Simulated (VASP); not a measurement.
# BAs in VASP: single point with PBEsol+D4

Aim: the single point of BAs with PBEsol+D4.

All numbers are computed with VASP 6.6.1; they aren't measurements. Logs are shortened: lines on timing, memory, paths and dates and some standing lists are left out, and cuts for length are marked.

### 1 The cell of the first run

The cell holds a slab with vacuum, 2 atoms: a = 3.411 Å, b = 3.411 Å, c = 21.840 Å, α = 90.00°, β = 90.00°, γ = 120.00°.

### 2 Single point, PBEsol+D4

Input file INCAR:

```
  PREC = Accurate
  ENCUT = 420
  EDIFF = 1E-6
  ISMEAR = 0
  SIGMA = 0.04
  LREAL = False
  LASPH = True
  NELM = 120
  ALGO = Normal
  ISIF = 2
  LWAVE = False
  LCHARG = True
  LDIPOL = True
  IDIPOL = 3
  DIPOL = 0.5 0.5 0.660
  GGA = PS
  IVDW = 13
  LELF = True
  LVHAR = True
  LVACPOTAV = True
  NBANDS = 11
  GGA_COMPAT = False
  NELMDL = -8
```

Input file KPOINTS:

```
regular mesh
0
Gamma
  12 12 1
```

Input file POSCAR:

```
BAs
1.0
    3.4109883559      0.0000000000      0.0000000000
   -1.7054941779      2.9540025682      0.0000000000
    0.0000000000      0.0000000000     21.8400000000
B As
1 1
Direct
    0.0000000000      0.0000000000      0.6599303127
    0.3333333333      0.6666666667      0.6600374940
```

Potentials or basis: VASP PAW PBE potentials, release 64 (B, As).

Command:

```console
cat potpaw_PBE.64/B/POTCAR potpaw_PBE.64/As/POTCAR > POTCAR
mpirun -np 1 vasp_std > vasp.out
```

OUTCAR:

```text
PREC = Accurate
   ENCUT = 420
   EDIFF = 1E-6
   ISMEAR = 0
   LREAL = False
   LASPH = True
   NELM = 120
   ISIF = 2
   GGA = PS
   IVDW = 13
   NELMDL = -8

 ion  position               nearest neighbor table
   1  0.000  0.000  0.660-   2 1.97   2 1.97   2 1.97
   2  0.333  0.667  0.660-   1 1.97   1 1.97   1 1.97

  LATTYP: Found a hexagonal cell.
 ALAT       =     3.4109883559
 C/A-ratio  =     6.4028362812

  Lattice vectors:

 A1 = (   3.4109883559,   0.0000000000,   0.0000000000)
 A2 = (  -1.7054941779,   2.9540025682,   0.0000000000)
 A3 = (   0.0000000000,   0.0000000000,  21.8400000000)

Analysis of symmetry for initial positions (statically):
=====================================================================
 Subroutine PRICEL returns:
 Original cell was already a primitive cell.

 Routine SETGRP: Setting up the symmetry group for a
 hexagonal supercell.

 Subroutine GETGRP returns: Found  6 space group operations
 (whereof  6 operations were pure point group operations)
 out of a pool of 24 trial point group operations.

The static configuration has the point symmetry C_3v.

Analysis of symmetry for dynamics (positions and initial velocities):
=====================================================================
 Subroutine PRICEL returns:
 Original cell was already a primitive cell.

 Routine SETGRP: Setting up the symmetry group for a
 hexagonal supercell.

 Subroutine GETGRP returns: Found  6 space group operations
 (whereof  6 operations were pure point group operations)
 out of a pool of 24 trial point group operations.

The dynamic configuration has the point symmetry C_3v.

 Subroutine INISYM returns: Found  6 space group operations
 (whereof  6 operations are pure point group operations),
 and found     1 'primitive' translations

----------------------------------------------------------------------------------------

                                     Primitive cell

  volume of cell :     220.0613

  direct lattice vectors                    reciprocal lattice vectors
     3.410988356  0.000000000  0.000000000     0.293170159  0.169261870  0.000000000
    -1.705494178  2.954002568  0.000000000     0.000000000  0.338523741  0.000000000
     0.000000000  0.000000000 21.840000000     0.000000000  0.000000000  0.045787546

  length of vectors
     3.410988356  3.410988356 21.840000000     0.338523741  0.338523741  0.045787546

  position of ions in fractional coordinates (direct lattice)
     0.000000000  0.000000000  0.659930313
     0.333333333  0.666666667  0.660037494

  ion indices of the primitive-cell ions
   primitive index   ion index
                 1           1
                 2           2

----------------------------------------------------------------------------------------

 KPOINTS: regular mesh

Automatic generation of k-mesh.
 Grid dimensions read from file:
 generate k-points for:   12   12    1

 Generating k-lattice:

  Cartesian coordinates                     Fractional coordinates (reciprocal lattice)
     0.024430847  0.014105156  0.000000000     0.083333333  0.000000000  0.000000000
     0.000000000  0.028210312  0.000000000     0.000000000  0.083333333  0.000000000
     0.000000000  0.000000000  0.045787546     0.000000000  0.000000000  1.000000000

  Length of vectors
     0.028210312  0.028210312  0.045787546

  Shift w.r.t. Gamma in fractional coordinates (k-lattice)
     0.000000000  0.000000000  0.000000000

 Subroutine IBZKPT returns following result:
 ===========================================

 Found     19 irreducible k-points:

 Following reciprocal coordinates:
            Coordinates               Weight
  0.000000  0.000000  0.000000      1.000000
  0.083333 -0.000000  0.000000      6.000000
  0.166667  0.000000  0.000000      6.000000
  0.250000  0.000000  0.000000      6.000000
  0.333333  0.000000  0.000000      6.000000
  0.416667  0.000000  0.000000      6.000000
[... 11 lines left out ...]
  0.333333  0.250000  0.000000     12.000000
  0.333333  0.333333  0.000000      2.000000
   k-points           NKPTS =     19   k-points in BZ     NKDIM =     19   number of bands    NBANDS=     11
   number of dos      NEDOS =    301   number of ions     NIONS =      2
   total plane-waves  NPLWV =  86400
   dimension x,y,z NGX =    24 NGY =   24 NGZ =  150
   dimension x,y,z NGXF=    48 NGYF=   48 NGZF=  300
   ions per type =               1   1
   NGX,Y,Z   is equivalent  to a cutoff of  11.70, 11.70, 11.42 a.u.
   NGXF,Y,Z  is equivalent  to a cutoff of  23.39, 23.39, 22.84 a.u.
 SYSTEM =  unknown system
   PREC   = accura    normal or accurate (medium, high low for compatibility)
   ISTART =      0    job   : 0-new  1-cont  2-samecut
   ICHARG =      2    charge: 1-file 2-atom 10-const
   ISPIN  =      1    spin polarized calculation?
   LNONCOLLINEAR =      F non collinear calculations
   LSORBIT =      F    spin-orbit coupling
   LASPH  =      T    aspherical Exc in radial PAW
   ENCUT  =  420.0 eV  30.87 Ry    5.56 a.u.   5.70  5.70 36.50*2*pi/ulx,y,z
   NELM   =    120;   NELMIN=  2; NELMDL= -8     # of ELM steps
   EDIFF  = 0.1E-05   stopping-criterion for ELM
   LREAL  =      F    real-space projection
   EDIFFG = 0.1E-04   stopping-criterion for IOM
   NSW    =      0    number of steps for IOM
   IBRION =     -1    ionic relax: 0-MD 1-quasi-New 2-CG
   NFREE  =      0    steps in history (QN), initial steepest desc. (CG)
   ISIF   =      2    stress and relaxation
   ISYM   =      2    0-nonsym 1-usesym 2-fastsym
   POTIM  = 0.5000    time-step for ionic-motion
   TEBEG  =    0.0;   TEEND  =   0.0 temperature during run
   PSTRESS=    0.0 pullay stress
   NELECT =       8.0000    total number of electrons
   NUPDOWN=      -1.0000    fix difference up-down
   EMIN   =  10.00;   EMAX   =-10.00  energy-range for DOS
   EFERMI =   0.00;   METHOD = LEGACY
   ISMEAR =     0;   SIGMA  =   0.04  broadening in eV -4-tet -1-fermi 0-gaus
   EFERMI_NEDOS =   21; number of points for ismear=-14 and -15
   IALGO  =     38    algorithm
   IMIX   =      4    mixing-type and parameters
     AMIX     =   0.40;   BMIX     =  1.00
     AMIX_MAG =   1.60;   BMIX_MAG =  1.00
  volume/ion in A,a.u.               =     110.03       742.52
  Fermi-wavevector in a.u.,A,eV,Ry     =   0.542322  1.024839  4.001647  0.294113
  Thomas-Fermi vector in A             =   1.570299
   LORBIT       =      0    0 simple, 1 ext, 2 COOP (PROOUT), +10 PAW based schemes
   GGA     = PS    functional components
   LHFCALC =     F    Hartree Fock is set to
   AEXX    =    0.0000 exact exchange contribution
   IVDW    =    13    specifies the selected vdW correction
   LEPSILON=     F    determine dielectric tensor
   LRPA    =     F    only Hartree local field effects (RPA)
 non-spin polarized calculation
 Gauss-broadening in eV      SIGMA  =   0.04
  energy-cutoff  :      420.00
  volume of cell :      220.06
 maximum number of plane-waves:      4326
 NGX is ok and might be reduce to    24
   NGX = 11   NGY = 11   NGZ = 73

 dipolmoment           0.000000      0.000000      0.000000 electrons x Angstroem

 number of electron       7.9999999 magnetization

 dipolmoment           0.000000      0.000000     -0.000100 electrons x Angstroem

 Free energy of the ion-electron system (eV)
  ---------------------------------------------------
  ext. energy  EPLUGINS =         0.00000000
  ---------------------------------------------------
  free energy    TOTEN  =       -11.23547061 eV

  energy without entropy =      -11.23547061  energy(sigma->0) =      -11.23547061

 E-fermi :  -3.4705     XC(G=0):  -1.9678

 val. band max:       -3.6859928730   @ k =   0.3333   0.3333   0.0000
 cond. band min:      -2.9207172333   @ k =   0.3333   0.3333   0.0000
 fundamental gap:      0.7652756397
 Fermi energy:        -3.4704884617

 k-point     1 :       0.0000    0.0000    0.0000
  band No.  band energies     occupation
      1     -17.3807      2.00000
      2      -7.5258      2.00000
      3      -5.2143      2.00000
      4      -5.2143      2.00000
      5      -0.1921      0.00000
      6       0.1403      0.00000
      7       1.0199      0.00000
      8       1.0199      0.00000
      9       1.1428      0.00000
     10       1.4298      0.00000
     11       2.2202      0.00000

 k-point     2 :       0.0833   -0.0000    0.0000
  band No.  band energies     occupation
      1     -17.2865      2.00000
      2      -7.4190      2.00000
      3      -5.8512      2.00000
      4      -5.4204      2.00000
      5       0.0128      0.00000
      6       0.2559      0.00000
      7       1.2435      0.00000
      8       1.2579      0.00000
      9       1.4326      0.00000
     10       1.5508      0.00000
     11       2.3302      0.00000

 k-point     3 :       0.1667    0.0000    0.0000
  band No.  band energies     occupation
      1     -17.0074      2.00000
      2      -7.2208      2.00000
      3      -7.1016      2.00000
      4      -5.8982      2.00000
      5      -0.1875      0.00000
      6       0.5835      0.00000
      7       1.5876      0.00000
      8       1.9031      0.00000
      9       2.2633      0.00000
     10       2.3655      0.00000
     11       2.5239      0.00000
[... 197 lines left out ...]
 k-point    18 :       0.3333    0.2500    0.0000
  band No.  band energies     occupation
      1     -14.7420      2.00000
      2     -11.4347      2.00000
      3      -9.2399      2.00000
      4      -4.1577      2.00000
      5      -2.4696      0.00000
      6       2.1024      0.00000
      7       2.9534      0.00000
      8       4.0435      0.00000
      9       4.7699      0.00000
     10       5.6543      0.00000
     11       5.8381      0.00000

 k-point    19 :       0.3333    0.3333    0.0000
  band No.  band energies     occupation
      1     -14.5697      2.00000
      2     -11.4895      2.00000
      3      -9.5999      2.00000
      4      -3.6860      2.00000
      5      -2.9207      0.00000
      6       2.6624      0.00000
      7       2.7976      0.00000
      8       4.6543      0.00000
      9       5.3255      0.00000
     10       5.8193      0.00000
     11       6.1204      0.00000

------------------------ aborting loop because EDIFF is reached ----------------------------------------

  DFT-D4 for vdW energy calculation

  Edisp (eV):   -0.14426

  FORCE on cell =-STRESS in cart. coord.  units (eV):
  Direction    XX          YY          ZZ          XY          YZ          ZX
  --------------------------------------------------------------------------------------
  -------------------------------------------------------------------------------------
  Total      -1.34586    -1.34586    -0.00710    -0.00000     0.00000     0.00000
  in kB      -9.79864    -9.79864    -0.05169    -0.00000     0.00000     0.00000
  external pressure =       -6.55 kB  Pullay stress =        0.00 kB

 VOLUME and BASIS-vectors are now :
 -----------------------------------------------------------------------------
  energy-cutoff  :      420.00
  volume of cell :      220.06
      direct lattice vectors                 reciprocal lattice vectors
     3.410988356  0.000000000  0.000000000     0.293170159  0.169261870  0.000000000
    -1.705494178  2.954002568  0.000000000     0.000000000  0.338523741  0.000000000
     0.000000000  0.000000000 21.840000000     0.000000000  0.000000000  0.045787546

 POSITION                                       TOTAL-FORCE (eV/Angst)
 -----------------------------------------------------------------------------------
      0.00000      0.00000     14.41288         0.000000     -0.000000      0.003395
     -0.00000      1.96934     14.41522        -0.000000      0.000000     -0.003395
 -----------------------------------------------------------------------------------
    total drift:                                0.000001     -0.000000     -0.000011

  FREE ENERGIE OF THE ION-ELECTRON SYSTEM (eV)
  ---------------------------------------------------
  free  energy   TOTEN  =       -11.3797327417 eV

  energy  without entropy=      -11.3797327417  energy(sigma->0) =      -11.37973274

 vacuum level on the upper side and lower side of the slab         1.331         1.333
```

Wall time 96 s (1 thread of Intel Xeon 8259CL, shared host); peak memory 0.28 GiB.

What came out:

| Quantity | Value |
| --- | --- |
| Free energy | -11.3797 eV |
| Largest force | 0.003 eV/Å |
| Band gap on the k mesh | 0.77 eV |
| Dispersion energy per atom | -0.072 eV |

Forces in eV/Å, atoms in the order of the input:
```
B    0.000  0.000  0.003
As   0.000  0.000 -0.003
```

Caveat: the PAW data sets were made with another functional, which shifts forces and pressure a little.
